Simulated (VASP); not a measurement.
A run of VASP 6.6.1:

The input INCAR:

```
SYSTEM = LuScN2
PREC = Accurate ; ENCUT = 600
EDIFF = 1E-7 ; ISMEAR = 0
SIGMA = 0.1 ; LREAL = .FALSE.
LASPH = .TRUE. ; NELM = 120
ALGO = Normal ; ISIF = 3
LWAVE = .FALSE. ; LCHARG = .FALSE.
GGA = PE ; IBRION = 2
NSW = 90 ; EDIFFG = -0.04
GGA_COMPAT = .FALSE. ; NELMIN = 4
```

File KPOINTS:

```
regular mesh
0
G
  4 4 6
  0 0 0
```

File POSCAR:

```
LuScN2
1.0
    3.8902431400      0.0000000000      0.0000000000
    0.0000000000      3.8902431400      0.0000000000
    0.0000000000      0.0000000000      3.6296028600
Lu Sc N
1 1 2
Direct
    0.5000000000      0.5000000000      0.0000000000
    0.0000000000      0.0000000000      0.0000000000
    0.0000000000      0.5000000000      0.5000000000
    0.5000000000      0.0000000000      0.5000000000
```

Potentials or basis: VASP PAW PBE potentials, release 64 (Lu, Sc_sv, N).

Run with:

```bash
$ cat potpaw_PBE.64/Lu/POTCAR potpaw_PBE.64/Sc_sv/POTCAR potpaw_PBE.64/N/POTCAR > POTCAR
$ mpirun -np 1 vasp_std > vasp.out
```

Hardware: 1 thread of Intel Xeon 6975P-C, with other jobs on the host.

Task: Estimate the wall time of this run.

Result: Wall time 4.4 min on 1 thread of Intel Xeon 6975P-C (shared host), peak memory 0.23 GiB. Counts: scf iterations 76, k points 24, ion steps 5.
